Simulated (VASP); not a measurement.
## Al: single point with PBE+D3(BJ)

System: Al, a slab with vacuum.

```
Al
1.0
     2.86378    0.00000    0.00000
     1.43189    2.48011    0.00000
     0.00000    0.00000   23.51481
Al
4
Direct
  0.00000 0.00000 0.10632
  0.33333 0.33333 0.20575
  0.66619 0.66672 0.30234
  0.99967 0.99992 0.39964
```

```json
{"Program": "VASP 6.6.1", "Task": "single point", "Functional": "PBE", "Dispersion": "D3(BJ)", "Potentials or basis": "VASP PAW PBE potentials, release 64 (Al)", "Cutoff": "400 eV", "k mesh": "3 × 3 × 1", "Occupations": "methfessel-paxton, width 0.1 eV", "Spin": "no spin polarisation", "Dipole correction": "no", "Further INCAR settings": "ALGO = Normal; EDIFF = 1e-06; NBANDS = 14; NELMDL = -8"}
```

The largest force is 0.377 eV/Å, the band gap on the k mesh is zero (bands 6 and 7 overlap by 0.27 eV) and the dispersion energy per atom is -0.256 eV.

Forces on the atoms (eV/Å):
```
Al   0.000  0.000  0.183
Al  -0.001  0.000  0.259
Al   0.001  0.000 -0.377
Al   0.000  0.000 -0.065
```

Levels at points of the mesh, in eV from the Fermi level:
| k point | band 1 | band 2 | band 3 | band 4 | band 5 | band 6 | band 7 | band 8 | band 9 | band 10 |
| --- | --- | --- | --- | --- | --- | --- | --- | --- | --- | --- |
| (0.00, 0.00, 0.00) | -10.40 | -9.39 | -7.71 | -5.41 | -2.95 | 0.01 | 2.57 | 4.00 | 4.39 | 5.63 |

Run time: 38 s on 1 thread of Intel Xeon 8481C, with other jobs on the host, peak memory 0.22 GiB.

Caveat: the k points lie up to 0.84 Å⁻¹ apart, too coarse for converged energies, forces and pressures; there is no dipole correction, which matters where the two faces differ.
